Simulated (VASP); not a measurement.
Input of a VASP 6.6.1 run:

The input INCAR:

```
SYSTEM = ZnS2
  ALGO = Normal
  EDIFF = 1E-6
  ENCUT = 520
  GGA = PE
  ISIF = 2
  ISMEAR = 0
  LASPH = .True.
  LCHARG = .False.
  LREAL = .False.
  LWAVE = .False.
  NBANDS = 33
  NELM = 100
  PREC = Accurate
  SIGMA = 0.1
```

KPOINTS

```
k-points
0
Gamma
  4 4 4
  0 0 0
```

The input POSCAR:

```
ZnS2
1.0
    4.6891792923      0.0000000000      0.0000000000
    0.0000000000      4.6891792923      0.0000000000
    0.0000000000      0.0000000000      4.9753539838
Zn S
2 4
Direct
    0.5000000000      0.5000000000      0.0000000000
    0.0000000000      0.0000000000      0.5000000000
    0.0000000000      0.5000000000      0.7500111106
    0.5000000000      0.0000000000      0.7500111106
    0.0000000000      0.5000000000      0.2499888894
    0.5000000000      0.0000000000      0.2499888894
```

Potentials or basis: VASP PAW PBE potentials, release 64 (Zn, S).

Launch:

```bash
$ cat potpaw_PBE.64/Zn/POTCAR potpaw_PBE.64/S/POTCAR > POTCAR
$ mpirun -np 1 vasp_std > vasp.out
```

Task: Estimate the band gap on the k mesh.

Result: Zero (band 24 reaches 5.16 eV, above the bottom of band 25 at 2.97 eV).

Task: Predict the pressure.

Result: 0.1 GPa.

Timing: the PBE single point behind this (6 atoms in its input) took 43 s (wall time) on one MPI rank of Intel Xeon Platinum 8488C (Sapphire Rapids). The host was shared, so the time is rough.
